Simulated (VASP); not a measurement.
A run of VASP 6.6.1 is set up as follows.

INCAR

```
SYSTEM = MoSeS
PREC = Accurate ; ENCUT = 400
EDIFF = 1E-6 ; ISMEAR = 0
SIGMA = 0.04 ; LREAL = .FALSE.
LASPH = .TRUE. ; NELM = 120
ALGO = Normal ; ISIF = 2
LWAVE = .FALSE. ; LCHARG = .TRUE.
LDIPOL = .TRUE. ; IDIPOL = 3
DIPOL = 0.5 0.5 0.423 ; GGA = CA
LELF = .TRUE. ; LVHAR = .TRUE.
LVACPOTAV = .TRUE. ; NBANDS = 20
GGA_COMPAT = .FALSE. ; NELMDL = -8
```

The input KPOINTS:

```
regular mesh
0
G
  12 12 1
  0 0 0
```

Contents of POSCAR:

```
MoSeS
1.0
    3.1800744943      0.0000000000      0.0000000000
   -1.5900372472      2.7540252980      0.0000000000
    0.0000000000      0.0000000000     21.2000000000
S Mo Se
1 1 1
Direct
    0.6666666667      0.3333333333      0.3484957243
    0.3333333333      0.6666666667      0.4201740189
    0.6666666667      0.3333333333      0.5000335340
```

Potentials or basis: VASP PAW LDA potentials, release 64 (S, Mo_sv, Se).

Launch:

```console
$ cat potpaw_LDA.64/S/POTCAR potpaw_LDA.64/Mo_sv/POTCAR potpaw_LDA.64/Se/POTCAR > POTCAR
$ mpirun -np 1 vasp_std > vasp.out
```

Problem. Predict the largest force.

Solution. 0.040 eV/Å.

Problem. What does it give for the band gap on the k mesh?

Solution. 1.75 eV (least direct gap 1.77 eV).

Forces on the atoms (eV/Å):
```
S    0.000  0.000 -0.009
Mo   0.000  0.000 -0.031
Se   0.000  0.000  0.040
```

Timing: the LDA single point behind this (3 atoms in its input) took 1.9 min of wall time on one MPI rank of Intel Xeon 8481C. The host was shared with other jobs.
